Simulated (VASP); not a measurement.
# SnGe3O8 (an interface model) in VASP: further runs

The runs below take SnGe3O8 (an interface model) through single point, with PBEsol.

Everything below comes from runs of VASP 6.6.1. Logs are shortened: lines on timing, memory, paths and dates and some standing lists are left out, and cuts for length are marked.

**1. The cell of the first run**

The cell holds layers of an interface, 12 atoms: a = 4.769 Å, b = 4.769 Å, c = 5.775 Å, α = 90.00°, β = 90.00°, γ = 90.00°.

**2. Single point, PBEsol**

The input, INCAR:

```
SYSTEM = SnGe3O8
  PREC = Accurate
  ENCUT = 520
  EDIFF = 1E-6
  ISMEAR = -1
  SIGMA = 0.05
  LREAL = .FALSE.
  LASPH = .TRUE.
  NELM = 120
  ALGO = Normal
  ISIF = 2
  LWAVE = .FALSE.
  LCHARG = .FALSE.
  GGA = PS
  NBANDS = 64
  GGA_COMPAT = .FALSE.
```

The input, KPOINTS:

```
Automatic mesh
0
G
  5 5 2
  0 0 0
```

The input, POSCAR:

```
SnGe3O8
1.0
    4.7690460000      0.0000000000      0.0000000000
    0.0000000000      4.7690460000      0.0000000000
    0.0000000000      0.0000000000      5.7748969050
Sn Ge O
1 3 8
Direct
    0.0000000000      0.0000000000      0.0129510000
    0.0000000000      0.0000000000      0.5129510000
    0.5000000000      0.5000000000      0.2685650000
    0.5000000000      0.5000000000      0.7573360000
    0.3216500000      0.3216500000      0.0129500000
    0.3134490000      0.3134490000      0.5129510000
    0.6783500000      0.6783500000      0.0129500000
    0.6865510000      0.6865510000      0.5129510000
    0.1942090000      0.8057910000      0.2796160000
    0.1942090000      0.8057910000      0.7462850000
    0.8057910000      0.1942090000      0.2796160000
    0.8057910000      0.1942090000      0.7462850000
```

Potentials or basis: VASP PAW PBE potentials, release 64 (Sn_d, Ge_d, O).

On the command line:

```bash
$ cat potpaw_PBE.64/Sn_d/POTCAR potpaw_PBE.64/Ge_d/POTCAR potpaw_PBE.64/O/POTCAR > POTCAR
$ mpirun -np 1 vasp_std > vasp.out
```

OUTCAR:

```text
SYSTEM = SnGe3O8
   PREC = Accurate
   ENCUT = 520
   EDIFF = 1E-6
   ISMEAR = -1
   LREAL = .FALSE.
   LASPH = .TRUE.
   NELM = 120
   ISIF = 2
   GGA = PS

 ion  position               nearest neighbor table
   1  0.000  0.000  0.013-   9 2.02  11 2.02  10 2.02  12 2.02   5 2.17   7 2.17   2 2.89   2 2.89

   2  0.000  0.000  0.513-  10 1.88  12 1.88  11 1.88   9 1.88   6 2.11   8 2.11   1 2.89   1 2.89

   3  0.500  0.500  0.269-   6 1.89   8 1.89   7 1.90   5 1.90   9 2.06  11 2.06   4 2.82
   4  0.500  0.500  0.757-   6 1.89   8 1.89   7 1.90   5 1.90  10 2.06  12 2.06   3 2.82
   5  0.322  0.322  0.013-   4 1.90   3 1.90   1 2.17
   6  0.313  0.313  0.513-   4 1.89   3 1.89   2 2.11
   7  0.678  0.678  0.013-   4 1.90   3 1.90   1 2.17
   8  0.687  0.687  0.513-   4 1.89   3 1.89   2 2.11
   9  0.194  0.806  0.280-   2 1.88   1 2.02   3 2.06
  10  0.194  0.806  0.746-   2 1.88   1 2.02   4 2.06
  11  0.806  0.194  0.280-   2 1.88   1 2.02   3 2.06
  12  0.806  0.194  0.746-   2 1.88   1 2.02   4 2.06

  LATTYP: Found a simple tetragonal cell.
 ALAT       =     4.7690460000
 C/A-ratio  =     1.2109123932

  Lattice vectors:

 A1 = (   4.7690460000,   0.0000000000,   0.0000000000)
 A2 = (   0.0000000000,   4.7690460000,   0.0000000000)
 A3 = (   0.0000000000,   0.0000000000,   5.7748969050)

Analysis of symmetry for initial positions (statically):
=====================================================================
 Subroutine PRICEL returns:
 Original cell was already a primitive cell.

 Routine SETGRP: Setting up the symmetry group for a
 simple tetragonal supercell.

 Subroutine GETGRP returns: Found  8 space group operations
 (whereof  4 operations were pure point group operations)
 out of a pool of 16 trial point group operations.

The static configuration has the point symmetry C_2v.
 The point group associated with its full space group is D_2h.

Analysis of symmetry for dynamics (positions and initial velocities):
=====================================================================
 Subroutine PRICEL returns:
 Original cell was already a primitive cell.

 Routine SETGRP: Setting up the symmetry group for a
 simple tetragonal supercell.

 Subroutine GETGRP returns: Found  8 space group operations
 (whereof  4 operations were pure point group operations)
 out of a pool of 16 trial point group operations.

The dynamic configuration has the point symmetry C_2v.
 The point group associated with its full space group is D_2h.

 Subroutine INISYM returns: Found  8 space group operations
 (whereof  4 operations are pure point group operations),
 and found     1 'primitive' translations

----------------------------------------------------------------------------------------

                                     Primitive cell

  volume of cell :     131.3431

  direct lattice vectors                    reciprocal lattice vectors
     4.769046000  0.000000000  0.000000000     0.209685543  0.000000000  0.000000000
     0.000000000  4.769046000  0.000000000     0.000000000  0.209685543  0.000000000
     0.000000000  0.000000000  5.774896905     0.000000000  0.000000000  0.173163264

  length of vectors
     4.769046000  4.769046000  5.774896905     0.209685543  0.209685543  0.173163264

  position of ions in fractional coordinates (direct lattice)
     0.000000000  0.000000000  0.012951000
     0.000000000  0.000000000  0.512951000
     0.500000000  0.500000000  0.268565000
     0.500000000  0.500000000  0.757336000
     0.321650000  0.321650000  0.012950000
     0.313449000  0.313449000  0.512951000
     0.678350000  0.678350000  0.012950000
     0.686551000  0.686551000  0.512951000
     0.194209000  0.805791000  0.279616000
     0.194209000  0.805791000  0.746285000
     0.805791000  0.194209000  0.279616000
     0.805791000  0.194209000  0.746285000

  ion indices of the primitive-cell ions
   primitive index   ion index
                 1           1
                 2           2
                 3           3
                 4           4
                 5           5
                 6           6
                 7           7
                 8           8
                 9           9
                10          10
                11          11
                12          12

----------------------------------------------------------------------------------------

 KPOINTS: Automatic mesh

Automatic generation of k-mesh.
 Grid dimensions read from file:
 generate k-points for:    5    5    2

 Generating k-lattice:

  Cartesian coordinates                     Fractional coordinates (reciprocal lattice)
     0.041937109  0.000000000  0.000000000     0.200000000  0.000000000  0.000000000
     0.000000000  0.041937109  0.000000000     0.000000000  0.200000000  0.000000000
     0.000000000  0.000000000  0.086581632     0.000000000  0.000000000  0.500000000

  Length of vectors
     0.041937109  0.041937109  0.086581632

  Shift w.r.t. Gamma in fractional coordinates (k-lattice)
     0.000000000  0.000000000  0.000000000

 Subroutine IBZKPT returns following result:
 ===========================================

 Found     18 irreducible k-points:

 Following reciprocal coordinates:
            Coordinates               Weight
  0.000000  0.000000  0.000000      1.000000
  0.200000  0.000000  0.000000      4.000000
  0.400000  0.000000  0.000000      4.000000
  0.200000  0.200000  0.000000      2.000000
 -0.200000  0.200000  0.000000      2.000000
  0.400000  0.200000  0.000000      4.000000
[... 10 lines left out ...]
  0.400000  0.400000  0.500000      2.000000
 -0.400000  0.400000  0.500000      2.000000
   k-points           NKPTS =     18   k-points in BZ     NKDIM =     18   number of bands    NBANDS=     64
   number of dos      NEDOS =    301   number of ions     NIONS =     12
   total plane-waves  NPLWV =  62208
   dimension x,y,z NGX =    36 NGY =   36 NGZ =   48
   dimension x,y,z NGXF=    72 NGYF=   72 NGZF=   96
   ions per type =               1   3   8
   NGX,Y,Z   is equivalent  to a cutoff of  12.55, 12.55, 13.82 a.u.
   NGXF,Y,Z  is equivalent  to a cutoff of  25.10, 25.10, 27.64 a.u.
 SYSTEM =  SnGe3O8
   PREC   = accura    normal or accurate (medium, high low for compatibility)
   ISTART =      0    job   : 0-new  1-cont  2-samecut
   ICHARG =      2    charge: 1-file 2-atom 10-const
   ISPIN  =      1    spin polarized calculation?
   LNONCOLLINEAR =      F non collinear calculations
   LSORBIT =      F    spin-orbit coupling
   LASPH  =      T    aspherical Exc in radial PAW
   ENCUT  =  520.0 eV  38.22 Ry    6.18 a.u.   8.87  8.87 10.74*2*pi/ulx,y,z
   NELM   =    120;   NELMIN=  2; NELMDL= -5     # of ELM steps
   EDIFF  = 0.1E-05   stopping-criterion for ELM
   LREAL  =      F    real-space projection
[... 7 lines left out ...]
   TEBEG  =    0.0;   TEEND  =   0.0 temperature during run
   PSTRESS=    0.0 pullay stress
   NELECT =     104.0000    total number of electrons
   NUPDOWN=      -1.0000    fix difference up-down
   EMIN   =  10.00;   EMAX   =-10.00  energy-range for DOS
   EFERMI =   0.00;   METHOD = LEGACY
   ISMEAR =    -1;   SIGMA  =   0.05  broadening in eV -4-tet -1-fermi 0-gaus
   EFERMI_NEDOS =   21; number of points for ismear=-14 and -15
   IALGO  =     38    algorithm
   IMIX   =      4    mixing-type and parameters
     AMIX     =   0.40;   BMIX     =  1.00
     AMIX_MAG =   1.60;   BMIX_MAG =  1.00
  volume/ion in A,a.u.               =      10.95        73.86
  Fermi-wavevector in a.u.,A,eV,Ry     =   1.514550  2.862084 31.209870  2.293861
  Thomas-Fermi vector in A             =   2.624192
   LORBIT       =      0    0 simple, 1 ext, 2 COOP (PROOUT), +10 PAW based schemes
   GGA     = PS    functional components
   LHFCALC =     F    Hartree Fock is set to
   AEXX    =    0.0000 exact exchange contribution
   IVDW    =     0    specifies the selected vdW correction
   LEPSILON=     F    determine dielectric tensor
   LRPA    =     F    only Hartree local field effects (RPA)
 non-spin polarized calculation
  energy-cutoff  :      520.00
  volume of cell :      131.34
 maximum number of plane-waves:      3554
   NGX = 17   NGY = 17   NGZ = 21

 number of electron     103.9999991 magnetization

 Free energy of the ion-electron system (eV)
  ---------------------------------------------------
  ext. energy  EPLUGINS =         0.00000000
  ---------------------------------------------------
  free energy    TOTEN  =       -80.46629832 eV

  energy without entropy =      -80.46629313  energy(sigma->0) =      -80.46629573

 E-fermi :   5.0917     XC(G=0): -11.6170

 val. band max:        4.6407398861   @ k =   0.0000   0.0000   0.0000
 cond. band min:       5.5397852185   @ k =   0.0000   0.0000   0.0000
 fundamental gap:      0.8990453324
 Fermi energy:         5.0916543005

 k-point     1 :       0.0000    0.0000    0.0000
  band No.  band energies     occupation
      1     -19.6783      2.00000
      2     -19.6762      2.00000
      3     -19.5577      2.00000
      4     -19.5317      2.00000
      5     -19.4775      2.00000
      6     -19.4020      2.00000
[... 56 lines left out ...]
     63      15.1209      0.00000
     64      15.2565      0.00000

 k-point     2 :       0.2000    0.0000    0.0000
  band No.  band energies     occupation
      1     -19.6843      2.00000
      2     -19.6676      2.00000
      3     -19.5700      2.00000
      4     -19.5347      2.00000
      5     -19.4656      2.00000
      6     -19.4013      2.00000
[... 1061 lines left out ...]
     63      14.4506      0.00000
     64      15.3568      0.00000

 k-point    18 :      -0.4000    0.4000    0.5000
  band No.  band energies     occupation
      1     -19.5768      2.00000
      2     -19.5617      2.00000
      3     -19.5588      2.00000
      4     -19.5453      2.00000
      5     -19.5302      2.00000
      6     -19.5176      2.00000
[... 56 lines left out ...]
     63      14.8542      0.00000
     64      15.0204      0.00000

------------------------ aborting loop because EDIFF is reached ----------------------------------------

  FORCE on cell =-STRESS in cart. coord.  units (eV):
  Direction    XX          YY          ZZ          XY          YZ          ZX
  --------------------------------------------------------------------------------------
  -------------------------------------------------------------------------------------
  Total      -10.7208926    -10.7208926      0.4982148      1.5246014      0.0000000      0.0000000
  in kB     -130.7778726   -130.7778726      6.0774302     18.5977172      0.0000000      0.0000000
  external PRESSURE =     -85.1594384 kB  Pullay stress =       0.0000000 kB

 VOLUME and BASIS-vectors are now :
 -----------------------------------------------------------------------------
  energy-cutoff  :      520.00
  volume of cell :      131.34
      direct lattice vectors                 reciprocal lattice vectors
     4.769046000  0.000000000  0.000000000     0.209685543  0.000000000  0.000000000
     0.000000000  4.769046000  0.000000000     0.000000000  0.209685543  0.000000000
     0.000000000  0.000000000  5.774896905     0.000000000  0.000000000  0.173163264

 POSITION                                       TOTAL-FORCE (eV/Angst)
 -----------------------------------------------------------------------------------
      0.00000      0.00000      0.07479        -0.000000      0.000000      0.000000
      0.00000      0.00000      2.96224        -0.000000      0.000000      0.000000
      2.38452      2.38452      1.55094        -0.000000      0.000000      0.002389
      2.38452      2.38452      4.37354        -0.000000      0.000000     -0.002389
      1.53396      1.53396      0.07478         0.003207      0.003207      0.000000
      1.49485      1.49485      2.96224        -0.012432     -0.012432      0.000000
      3.23508      3.23508      0.07478        -0.003207     -0.003207      0.000000
      3.27419      3.27419      2.96224         0.012432      0.012432      0.000000
      0.92619      3.84285      1.61475         0.027013     -0.027013      0.027680
      0.92619      3.84285      4.30972         0.027013     -0.027013     -0.027680
      3.84285      0.92619      1.61475        -0.027013      0.027013      0.027680
      3.84285      0.92619      4.30972        -0.027013      0.027013     -0.027680
 -----------------------------------------------------------------------------------
    total drift:                                0.000000      0.000000      0.024600

  FREE ENERGIE OF THE ION-ELECTRON SYSTEM (eV)
  ---------------------------------------------------
  free  energy   TOTEN  =       -80.4662983225 eV

  energy  without entropy=      -80.4662931343  energy(sigma->0) =      -80.46629573
```

It took 2.2 min on 1 thread of Intel Xeon (Emerald Rapids), shared host; peak memory 0.3 GiB.

Results:

| Quantity | Value |
| --- | --- |
| Free energy | -80.4663 eV |
| Pressure | -8.5 GPa |
| Largest force | 0.047 eV/Å |
| Band gap on the k mesh | 0.90 eV |

Forces in eV/Å, atoms in the order of the input:
```
Sn   0.000  0.000  0.000
Ge   0.000  0.000  0.000
Ge   0.000  0.000  0.002
Ge   0.000  0.000 -0.002
O    0.003  0.003  0.000
O   -0.012 -0.012  0.000
O   -0.003 -0.003  0.000
O    0.012  0.012  0.000
O    0.027 -0.027  0.028
O    0.027 -0.027 -0.028
O   -0.027  0.027  0.028
O   -0.027  0.027 -0.028
```

Caveat: the k points lie up to 0.54 Å⁻¹ apart; the PAW data sets were made with another functional, which shifts forces and pressure a little; spin-orbit coupling is left out, which moves the levels of the heavy elements.

**3. Single point, PBEsol**

This run uses another cell than the first one, of 11.03 Å³/atom.

The input, INCAR:

```
  PREC = Accurate
  ENCUT = 520
  EDIFF = 1E-6
  ISMEAR = -1
  SIGMA = 0.05
  LREAL = False
  LASPH = True
  NELM = 120
  ALGO = Normal
  ISIF = 2
  LWAVE = False
  LCHARG = False
  GGA = PS
  NBANDS = 64
  GGA_COMPAT = False
```

The input, KPOINTS:

```
regular mesh
0
Gamma
  5 5 2
```

The input, POSCAR:

```
SnGe3O8
1.0
    4.7690460000      0.0000000000      0.0000000000
    0.0000000000      4.7690460000      0.0000000000
    0.0000000000      0.0000000000      5.8211090000
Sn Ge O
1 3 8
Direct
    0.0000000000      0.0000000000      0.0000000000
    0.0000000000      0.0000000000      0.5172670000
    0.5000000000      0.5000000000      0.2759010000
    0.5000000000      0.5000000000      0.7586340000
    0.3062740000      0.3062740000      0.0000000000
    0.3062740000      0.3062740000      0.5172670000
    0.6937260000      0.6937260000      0.0000000000
    0.6937260000      0.6937260000      0.5172670000
    0.1937260000      0.8062740000      0.2759010000
    0.1937260000      0.8062740000      0.7586340000
    0.8062740000      0.1937260000      0.2759010000
    0.8062740000      0.1937260000      0.7586340000
```

Potentials or basis: VASP PAW PBE potentials, release 64 (Sn_d, Ge_d, O).

On the command line:

```bash
$ cat potpaw_PBE.64/Sn_d/POTCAR potpaw_PBE.64/Ge_d/POTCAR potpaw_PBE.64/O/POTCAR > POTCAR
$ mpirun -np 1 vasp_std > vasp.out
```

It took 2.2 min on 1 thread of Intel Xeon (Emerald Rapids), shared host; peak memory 0.3 GiB.

The run converged. Its results:

```
Free energy            : -79.6825 eV
Pressure               : -10.1 GPa
Largest force          : 4.042 eV/Å
Band gap on the k mesh : 0.53 eV
```

Forces in eV/Å, atoms in the order of the input:
```
Sn   0.000  0.000  4.042
Ge   0.000  0.000 -1.065
Ge   0.000  0.000 -1.169
Ge   0.000  0.000  0.634
O    1.902  1.902  0.849
O    0.721  0.721 -0.228
O   -1.902 -1.902  0.849
O   -0.721 -0.721 -0.228
O    0.115 -0.115  0.437
O    0.909 -0.909 -2.279
O   -0.115  0.115  0.437
O   -0.909  0.909 -2.279
```

Stress tensor (GPa, compression positive):
```
-15.00   0.35   0.00
  0.35 -15.00   0.00
  0.00   0.00  -0.37
```

Levels at points of the mesh, in eV from the valence-band top:
```tsv
k point	band 48	band 49	band 50	band 51	band 52	band 53	band 54	band 55	band 56	band 57
(0.00, 0.00, 0.00)	-1.44	-1.22	-0.85	-0.81	0.00	0.53	4.15	5.28	6.20	6.31
(0.00, 0.00, 0.50)	-1.00	-0.86	-0.83	-0.48	-0.40	2.58	3.33	5.93	6.81	8.10
```

Caveat: the k points lie up to 0.54 Å⁻¹ apart; semilocal functionals underestimate gaps, and a narrow one can read as zero; the PAW data sets were made with another functional, which shifts forces and pressure a little; spin-orbit coupling is left out, which moves the levels of the heavy elements.
